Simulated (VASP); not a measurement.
## Cr: single point with LDA

Cr:

```xyz
1
Lattice="-1.3942 1.3942 1.3942 1.3942 -1.3942 1.3942 1.3942 1.3942 -1.3942" Properties=species:S:1:pos:R:3 pbc="T T T"
Cr    0.0000    0.0000    0.0000
```

```
Program             : VASP 6.6.1
Task                : single point
Functional          : LDA
Potentials or basis : VASP PAW LDA potentials, release 64 (Cr_pv)
Cutoff              : 500 eV
k mesh              : 16 × 16 × 16
Occupations         : gaussian, width 1 eV
Spin                : no spin polarisation
```

| Item | Value |
| --- | --- |
| Pressure | 4.4 GPa |
| Band gap on the k mesh | zero (bands 6 and 7 overlap by 3.72 eV) |

Levels at points of the mesh, in eV from the Fermi level:
```
           k point  band 2  band 3  band 4  band 5  band 6  band 7  band 8  band 9  band 10  band 11
(0.00, 0.00, 0.00)  -42.06  -42.06   -7.92   -0.85   -0.85   -0.85    1.34    1.34     5.61    22.89
(0.50, 0.00, 0.00)  -42.42  -42.07   -4.65   -2.56    1.37    1.47    1.73    3.31     5.60    10.88
(0.50, 0.50, 0.50)  -42.84  -42.84   -4.64   -4.64    2.87    2.87    2.87    5.60    11.30    11.30
```

Wall time 23 s on 1 thread of AMD EPYC 7R13 (shared host), peak memory 0.09 GiB.

Caveat: the cell stands under pressure; so wide a smearing shifts energies and pressures; an empty level that is flat over the whole mesh can mark a ghost state of the potentials, or a narrow d or f band; the run has no spin polarisation. Spin polarisation is off, so any magnetic state and its effect on volume and gap are missing.
